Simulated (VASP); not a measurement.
# SrB (Cmcm) in VASP: notebook

Runs on SrB. Level: PBE. Tasks: single point.

All numbers are computed with VASP 6.6.1; they aren't measurements. Logs are shortened: lines on timing, memory, paths and dates and some standing lists are left out, and cuts for length are marked.

### 1 The cell of the first run

Symmetry: Cmcm, No. 63, orthorhombic system. The conventional cell has a = 4.567 Å, b = 10.914 Å, c = 3.735 Å, α = 90.00°, β = 90.00°, γ = 90.00°. Within 4.1 Å of Sr (site symmetry m2m) lie 7 B at 3.09 to 3.30 Å and 8 Sr at 3.58 to 3.80 Å. B (site symmetry m2m) has 2 B at 2.25 Å and 7 Sr at 3.09 to 3.30 Å within 3.4 Å.

The cell was generated, and may not be a known phase.

### 2 Single point, PBE

INCAR

```
PREC = Accurate
ENCUT = 500
EDIFF = 1E-6
ISMEAR = 0
SIGMA = 0.1
LREAL = False
LASPH = True
NELM = 120
ALGO = Normal
ISIF = 2
LWAVE = False
LCHARG = True
GGA = PE
LELF = True
LVHAR = True
NBANDS = 21
GGA_COMPAT = False
```

KPOINTS

```
regular mesh
0
Gamma
  4 4 6
```

POSCAR

```
SrB
1.0
    2.2836062500     -5.4569468700      0.0000000000
    2.2836062500      5.4569468700      0.0000000000
    0.0000000000      0.0000000000      3.7348175700
Sr B
2 2
Direct
    0.1401072600      0.8598927400      0.2500000000
    0.8598927400      0.1401072600      0.7500000000
    0.4428572700      0.5571427300      0.2500000000
    0.5571427300      0.4428572700      0.7500000000
```

Potentials or basis: VASP PAW PBE potentials, release 64 (Sr_sv, B).

Started as:

```sh
$ cat potpaw_PBE.64/Sr_sv/POTCAR potpaw_PBE.64/B/POTCAR > POTCAR
$ mpirun -np 1 vasp_std > vasp.out
```

OUTCAR:

```text
PREC = Accurate
   ENCUT = 500
   EDIFF = 1E-6
   ISMEAR = 0
   LREAL = False
   LASPH = True
   NELM = 120
   ISIF = 2
   GGA = PE

 ion  position               nearest neighbor table
   1  0.140  0.860  0.250-   4 3.09   4 3.09   4 3.09   4 3.09   3 3.14   3 3.14   3 3.30   2 3.58
                             2 3.58   2 3.80   2 3.80   2 3.80   2 3.80
   2  0.860  0.140  0.750-   3 3.09   3 3.09   3 3.09   3 3.09   4 3.14   4 3.14   4 3.30   1 3.58
                             1 3.58   1 3.80   1 3.80   1 3.80   1 3.80
   3  0.443  0.557  0.250-   2 3.09   2 3.09   2 3.09   2 3.09   1 3.14   1 3.14   1 3.30
   4  0.557  0.443  0.750-   1 3.09   1 3.09   1 3.09   1 3.09   2 3.14   2 3.14   2 3.30

  LATTYP: Found a base centered orthorhombic cell.
 ALAT       =     4.5672125000
 B/A-ratio  =     2.3896181183
 C/A-ratio  =     0.8177455220

  Lattice vectors:

 A1 = (   2.2836062500,  -5.4569468700,   0.0000000000)
 A2 = (   2.2836062500,   5.4569468700,   0.0000000000)
 A3 = (   0.0000000000,   0.0000000000,   3.7348175700)

Analysis of symmetry for initial positions (statically):
=====================================================================
 Subroutine PRICEL returns:
 Original cell was already a primitive cell.

 Routine SETGRP: Setting up the symmetry group for a
 base centered orthorhombic supercell.

 Subroutine GETGRP returns: Found  8 space group operations
 (whereof  4 operations were pure point group operations)
 out of a pool of  8 trial point group operations.

The static configuration has the point symmetry C_2h.
 The point group associated with its full space group is D_2h.

Analysis of symmetry for dynamics (positions and initial velocities):
=====================================================================
 Subroutine PRICEL returns:
 Original cell was already a primitive cell.

 Routine SETGRP: Setting up the symmetry group for a
 base centered orthorhombic supercell.

 Subroutine GETGRP returns: Found  8 space group operations
 (whereof  4 operations were pure point group operations)
 out of a pool of  8 trial point group operations.

The dynamic configuration has the point symmetry C_2h.
 The point group associated with its full space group is D_2h.

 Subroutine INISYM returns: Found  8 space group operations
 (whereof  4 operations are pure point group operations),
 and found     1 'primitive' translations

----------------------------------------------------------------------------------------

                                     Primitive cell

  volume of cell :      93.0830

  direct lattice vectors                    reciprocal lattice vectors
     2.283606250 -5.456946870  0.000000000     0.218951932 -0.091626327  0.000000000
     2.283606250  5.456946870  0.000000000     0.218951932  0.091626327  0.000000000
     0.000000000  0.000000000  3.734817570     0.000000000  0.000000000  0.267750695

  length of vectors
     5.915498850  5.915498850  3.734817570     0.237350653  0.237350653  0.267750695

  position of ions in fractional coordinates (direct lattice)
     0.140107260  0.859892740  0.250000000
     0.859892740  0.140107260  0.750000000
     0.442857270  0.557142730  0.250000000
     0.557142730  0.442857270  0.750000000

  ion indices of the primitive-cell ions
   primitive index   ion index
                 1           1
                 2           2
                 3           3
                 4           4

----------------------------------------------------------------------------------------

 KPOINTS: regular mesh

Automatic generation of k-mesh.
 Grid dimensions read from file:
 generate k-points for:    4    4    6

 Generating k-lattice:

  Cartesian coordinates                     Fractional coordinates (reciprocal lattice)
     0.054737983 -0.022906582  0.000000000     0.250000000 -0.000000000  0.000000000
     0.054737983  0.022906582  0.000000000    -0.000000000  0.250000000  0.000000000
     0.000000000  0.000000000  0.044625116     0.000000000  0.000000000  0.166666667

  Length of vectors
     0.059337663  0.059337663  0.044625116

  Shift w.r.t. Gamma in fractional coordinates (k-lattice)
     0.000000000  0.000000000  0.000000000

 Subroutine IBZKPT returns following result:
 ===========================================

 Found     28 irreducible k-points:

 Following reciprocal coordinates:
            Coordinates               Weight
  0.000000  0.000000  0.000000      1.000000
  0.250000  0.000000  0.000000      4.000000
  0.500000  0.000000  0.000000      2.000000
  0.250000  0.250000  0.000000      2.000000
  0.500000  0.250000  0.000000      4.000000
 -0.250000  0.250000  0.000000      2.000000
[... 16 lines left out ...]
  0.250000  0.000000  0.500000      4.000000
  0.500000  0.000000  0.500000      2.000000
 [... further k-points ...]
   k-points           NKPTS =     28   k-points in BZ     NKDIM =     28   number of bands    NBANDS=     21
   number of dos      NEDOS =    301   number of ions     NIONS =      4
   total plane-waves  NPLWV =  64512
   dimension x,y,z NGX =    48 NGY =   48 NGZ =   28
   dimension x,y,z NGXF=    96 NGYF=   96 NGZF=   56
   ions per type =               2   2
   NGX,Y,Z   is equivalent  to a cutoff of  13.49, 13.49, 12.46 a.u.
   NGXF,Y,Z  is equivalent  to a cutoff of  26.98, 26.98, 24.93 a.u.
 SYSTEM =  unknown system
   PREC   = accura    normal or accurate (medium, high low for compatibility)
   ISTART =      0    job   : 0-new  1-cont  2-samecut
   ICHARG =      2    charge: 1-file 2-atom 10-const
   ISPIN  =      1    spin polarized calculation?
   LNONCOLLINEAR =      F non collinear calculations
   LSORBIT =      F    spin-orbit coupling
   LASPH  =      T    aspherical Exc in radial PAW
   ENCUT  =  500.0 eV  36.75 Ry    6.06 a.u.  10.79 10.79  6.81*2*pi/ulx,y,z
   NELM   =    120;   NELMIN=  2; NELMDL= -5     # of ELM steps
   EDIFF  = 0.1E-05   stopping-criterion for ELM
   LREAL  =      F    real-space projection
   EDIFFG = 0.1E-04   stopping-criterion for IOM
   NSW    =      0    number of steps for IOM
   IBRION =     -1    ionic relax: 0-MD 1-quasi-New 2-CG
   NFREE  =      0    steps in history (QN), initial steepest desc. (CG)
   ISIF   =      2    stress and relaxation
   ISYM   =      2    0-nonsym 1-usesym 2-fastsym
   POTIM  = 0.5000    time-step for ionic-motion
   TEBEG  =    0.0;   TEEND  =   0.0 temperature during run
   PSTRESS=    0.0 pullay stress
   NELECT =      26.0000    total number of electrons
   NUPDOWN=      -1.0000    fix difference up-down
   EMIN   =  10.00;   EMAX   =-10.00  energy-range for DOS
   EFERMI =   0.00;   METHOD = LEGACY
   ISMEAR =     0;   SIGMA  =   0.10  broadening in eV -4-tet -1-fermi 0-gaus
   EFERMI_NEDOS =   21; number of points for ismear=-14 and -15
   IALGO  =     38    algorithm
   IMIX   =      4    mixing-type and parameters
     AMIX     =   0.40;   BMIX     =  1.00
     AMIX_MAG =   1.60;   BMIX_MAG =  1.00
  volume/ion in A,a.u.               =      23.27       157.04
  Fermi-wavevector in a.u.,A,eV,Ry     =   1.070145  2.022280 15.581523  1.145210
  Thomas-Fermi vector in A             =   2.205846
   LORBIT       =      0    0 simple, 1 ext, 2 COOP (PROOUT), +10 PAW based schemes
   GGA     = PE    functional components
   LHFCALC =     F    Hartree Fock is set to
   AEXX    =    0.0000 exact exchange contribution
   IVDW    =     0    specifies the selected vdW correction
   LEPSILON=     F    determine dielectric tensor
   LRPA    =     F    only Hartree local field effects (RPA)
 non-spin polarized calculation
 Gauss-broadening in eV      SIGMA  =   0.10
  energy-cutoff  :      500.00
  volume of cell :       93.08
 maximum number of plane-waves:      2380
 NGX is ok and might be reduce to    48

 number of electron      26.0000000 magnetization

 Free energy of the ion-electron system (eV)
  ---------------------------------------------------
  ext. energy  EPLUGINS =         0.00000000
  ---------------------------------------------------
  free energy    TOTEN  =       -14.16004873 eV

  energy without entropy =      -14.13723806  energy(sigma->0) =      -14.14864339

 E-fermi :   2.6653     XC(G=0):  -9.1127

 val. band max:        2.6446249526   @ k =  -0.2500   0.2500   0.0000
 cond. band min:       2.6667629369   @ k =   0.5000   0.2500   0.1667
 fundamental gap:      0.0221379844
 Fermi energy:         2.6652927022

 k-point     1 :       0.0000    0.0000    0.0000
  band No.  band energies     occupation
      1     -32.6342      2.00000
      2     -32.5443      2.00000
      3     -15.0061      2.00000
      4     -14.6244      2.00000
      5     -14.6062      2.00000
      6     -14.4872      2.00000
[... 13 lines left out ...]
     20       7.2807      0.00000
     21       7.7361      0.00000

 k-point     2 :       0.2500    0.0000    0.0000
  band No.  band energies     occupation
      1     -32.6236      2.00000
      2     -32.5528      2.00000
      3     -14.9763      2.00000
      4     -14.6850      2.00000
      5     -14.5995      2.00000
      6     -14.5190      2.00000
[... 13 lines left out ...]
     20       6.8429      0.00000
     21       7.3002      0.00000

 k-point     3 :       0.5000    0.0000    0.0000
  band No.  band energies     occupation
      1     -32.6093      2.00000
      2     -32.5651      2.00000
      3     -14.9479      2.00000
      4     -14.7669      2.00000
      5     -14.5657      2.00000
      6     -14.5223      2.00000
[... 13 lines left out ...]
     20       7.0613      0.00000
     21       7.4116      0.00000

 k-point     4 :       0.2500    0.2500    0.0000
  band No.  band energies     occupation
      1     -32.6093      2.00000
      2     -32.5651      2.00000
      3     -14.9649      2.00000
      4     -14.6971      2.00000
      5     -14.6070      2.00000
      6     -14.5657      2.00000
[... 13 lines left out ...]
     20       6.7155      0.00000
     21       7.4633      0.00000

 k-point     5 :       0.5000    0.2500    0.0000
  band No.  band energies     occupation
      1     -32.6040      2.00000
      2     -32.5726      2.00000
      3     -14.9055      2.00000
      4     -14.7081      2.00000
      5     -14.5622      2.00000
      6     -14.5548      2.00000
[... 13 lines left out ...]
     20       7.6025      0.00000
     21       7.7394      0.00000

 k-point     6 :      -0.2500    0.2500    0.0000
  band No.  band energies     occupation
      1     -32.6211      2.00000
      2     -32.5576      2.00000
      3     -14.9352      2.00000
      4     -14.6511      2.00000
      5     -14.5948      2.00000
      6     -14.4927      2.00000
[... 13 lines left out ...]
     20       7.2259      0.00000
     21       7.4622      0.00000

 k-point     7 :       0.5000    0.5000    0.0000
  band No.  band energies     occupation
      1     -32.5899      2.00000
      2     -32.5890      2.00000
      3     -14.8125      2.00000
      4     -14.6816      2.00000
      5     -14.6314      2.00000
      6     -14.5247      2.00000
[... 13 lines left out ...]
     20       7.3680      0.00000
     21       7.5459      0.00000
[... 291 lines left out ...]
      1     -32.5840      2.00000
      2     -32.5520      2.00000
      3     -14.9879      2.00000
      4     -14.8816      2.00000
      5     -14.6625      2.00000
      6     -14.5604      2.00000
[... 13 lines left out ...]
     20       7.9918      0.00000
     21       8.0678      0.00000

 k-point    21 :       0.5000    0.5000    0.3333
  band No.  band energies     occupation
      1     -32.5682      2.00000
      2     -32.5677      2.00000
      3     -15.0087      2.00000
      4     -14.9737      2.00000
      5     -14.5763      2.00000
      6     -14.5437      2.00000
[... 13 lines left out ...]
     20       7.3742      0.00000
     21       7.6537      0.00000

 k-point    22 :       0.0000    0.0000    0.5000
  band No.  band energies     occupation
      1     -32.5609      2.00000
      2     -32.5609      2.00000
      3     -14.9335      2.00000
      4     -14.9335      2.00000
      5     -14.6634      2.00000
      6     -14.6634      2.00000
[... 13 lines left out ...]
     20       8.3440      0.00000
     21       8.7892      0.00000

 k-point    23 :       0.2500    0.0000    0.5000
  band No.  band energies     occupation
      1     -32.5598      2.00000
      2     -32.5598      2.00000
      3     -14.9693      2.00000
      4     -14.9693      2.00000
      5     -14.6336      2.00000
      6     -14.6336      2.00000
[... 13 lines left out ...]
     20       7.9168      0.00000
     21       9.4437      0.00000

 k-point    24 :       0.5000    0.0000    0.5000
  band No.  band energies     occupation
      1     -32.5587      2.00000
      2     -32.5587      2.00000
      3     -14.9973      2.00000
      4     -14.9973      2.00000
      5     -14.6207      2.00000
      6     -14.6207      2.00000
[... 13 lines left out ...]
     20       7.9883      0.00000
     21       9.1871      0.00000

 [... further k-points ...]
[... 5 lines left out ...]
  --------------------------------------------------------------------------------------
  -------------------------------------------------------------------------------------
  Total       -3.6285832     -2.7341323     -2.7422982      0.0000000      0.0000000      0.0000000
  in kB      -62.4564545    -47.0608503    -47.2014051      0.0000000      0.0000000      0.0000000
  external PRESSURE =     -52.2395700 kB  Pullay stress =       0.0000000 kB

 VOLUME and BASIS-vectors are now :
 -----------------------------------------------------------------------------
  energy-cutoff  :      500.00
  volume of cell :       93.08
      direct lattice vectors                 reciprocal lattice vectors
     2.283606250 -5.456946870  0.000000000     0.218951932 -0.091626327  0.000000000
     2.283606250  5.456946870  0.000000000     0.218951932  0.091626327  0.000000000
     0.000000000  0.000000000  3.734817570     0.000000000  0.000000000  0.267750695

 POSITION                                       TOTAL-FORCE (eV/Angst)
 -----------------------------------------------------------------------------------
      2.28361      3.92783      0.93370         0.000000      0.202942     -0.000000
      2.28361     -3.92783      2.80111         0.000000     -0.202942      0.000000
      2.28361      0.62365      0.93370         0.000000     -2.151813     -0.000000
      2.28361     -0.62365      2.80111         0.000000      2.151813     -0.000000
 -----------------------------------------------------------------------------------
    total drift:                                0.000000      0.000000      0.000000

  FREE ENERGIE OF THE ION-ELECTRON SYSTEM (eV)
  ---------------------------------------------------
  free  energy   TOTEN  =       -14.1600487295 eV

  energy  without entropy=      -14.1372380557  energy(sigma->0) =      -14.14864339
```

Wall time 62 s (1 thread of Intel Xeon 8481C, shared host); peak memory 0.26 GiB.

What came out:

```yaml
Free_energy: -14.1600 eV
Pressure: -5.2 GPa
Largest_force: 2.152 eV/Å
Band_gap_on_the_k_mesh: zero (bands 13 and 14 overlap by 0.62 eV)
```

Forces in eV/Å, atoms in the order of the input:
```
Sr   0.000  0.203  0.000
Sr   0.000 -0.203  0.000
B    0.000 -2.152  0.000
B    0.000  2.152  0.000
```

Stress tensor (GPa, compression positive):
```
-6.25  0.00  0.00
 0.00 -4.71  0.00
 0.00  0.00 -4.72
```

Levels at points of the mesh, in eV from the Fermi level:
| k point | band 10 | band 11 | band 12 | band 13 | band 14 | band 15 | band 16 | band 17 |
| --- | --- | --- | --- | --- | --- | --- | --- | --- |
| (0.00, 0.00, 0.00) | -3.49 | -1.09 | -0.95 | 0.04 | 0.60 | 2.12 | 2.25 | 3.85 |
| (0.50, 0.00, 0.00) | -3.14 | -2.19 | -0.95 | -0.32 | 0.30 | 2.07 | 3.21 | 3.38 |
| (0.50, 0.50, 0.00) | -4.12 | -0.81 | -0.08 | 0.12 | 0.49 | 1.47 | 2.67 | 2.93 |
| (0.00, 0.00, 0.50) | -5.38 | -0.79 | -0.79 | -0.44 | -0.44 | 0.88 | 0.88 | 4.09 |
| (0.50, 0.00, 0.50) | -5.35 | -1.08 | -1.08 | -0.32 | -0.32 | 1.30 | 1.30 | 4.94 |
| (0.50, 0.50, 0.50) | -5.23 | -1.50 | -1.50 | -0.05 | -0.05 | 2.10 | 2.10 | 2.99 |

Caveat: the k points lie up to 0.37 Å⁻¹ apart, too coarse for converged energies and pressures of a metal; forces of over 1 eV/Å act on the atoms, so gaps and moduli don't describe the material at rest.

### 3 Single point, PBE

This run uses another cell than the first one, of 23.91 Å³/atom.

INCAR

```
SYSTEM = SrB
  PREC = Accurate
  ENCUT = 520
  EDIFF = 1E-6
  ISMEAR = 0
  SIGMA = 0.1
  LREAL = .False.
  LASPH = .True.
  NELM = 100
  ALGO = Normal
  ISIF = 2
  LWAVE = .False.
  LCHARG = .False.
  GGA = PE
  NBANDS = 21
```

KPOINTS

```
regular mesh
0
Gamma
  12 12 14
  0 0 0
```

POSCAR

```
SrB
1.0
    1.9772189071     -7.4326487821      0.0000000000
    1.9772189071      7.4326487821      0.0000000000
    0.0000000000      0.0000000000      3.2535107275
Sr B
2 2
Direct
    0.1246936841      0.8753063159      0.7500000000
    0.8753063159      0.1246936841      0.2500000000
    0.4897136881      0.5102863119      0.7500000000
    0.5102863119      0.4897136881      0.2500000000
```

Potentials or basis: VASP PAW PBE potentials, release 64 (Sr_sv, B).

Started as:

```sh
$ cat potpaw_PBE.64/Sr_sv/POTCAR potpaw_PBE.64/B/POTCAR > POTCAR
$ mpirun -np 1 vasp_std > vasp.out
```

Run time: 6.1 min. Hardware: 1 thread of Intel Xeon 6975P-C (Granite Rapids), shared host; peak memory 0.73 GiB.

The run converged. Its results:

| Property | Result |
| --- | --- |
| Free energy | -16.7623 eV |
| Pressure | 0.1 GPa |
| Largest force | 0.020 eV/Å |
| Band gap on the k mesh | zero (bands 13 and 14 overlap by 1.55 eV) |

Forces on the atoms (eV/Å):
```
Sr   0.000 -0.020  0.000
Sr   0.000  0.020  0.000
B    0.000  0.005  0.000
B    0.000 -0.005  0.000
```

Levels at points of the mesh, in eV from the Fermi level:
| k point | band 9 | band 10 | band 11 | band 12 | band 13 | band 14 | band 15 | band 16 | band 17 | band 18 |
| --- | --- | --- | --- | --- | --- | --- | --- | --- | --- | --- |
| (0.00, 0.00, 0.00) | -9.29 | -3.58 | -2.82 | -1.94 | -1.81 | 0.63 | 1.22 | 1.53 | 3.10 | 3.92 |
| (0.50, 0.00, 0.00) | -8.89 | -3.58 | -2.80 | -2.46 | -0.27 | 0.19 | 0.83 | 1.45 | 4.55 | 4.81 |
| (0.50, 0.50, 0.00) | -9.25 | -3.92 | -2.82 | -1.96 | -0.65 | -0.01 | 0.93 | 0.93 | 4.24 | 4.52 |
| (0.00, 0.00, 0.50) | -7.02 | -7.02 | -0.49 | -0.49 | 0.52 | 0.52 | 0.82 | 0.82 | 3.66 | 3.66 |
| (0.50, 0.00, 0.50) | -6.86 | -6.86 | -1.11 | -1.11 | -0.94 | -0.94 | 2.12 | 2.12 | 3.22 | 3.22 |
| (0.50, 0.50, 0.50) | -7.03 | -7.03 | -0.43 | -0.43 | 0.57 | 0.57 | 0.65 | 0.65 | 3.32 | 3.32 |

The gap in the log of VASP goes by the Fermi energy; the results here count the filled bands.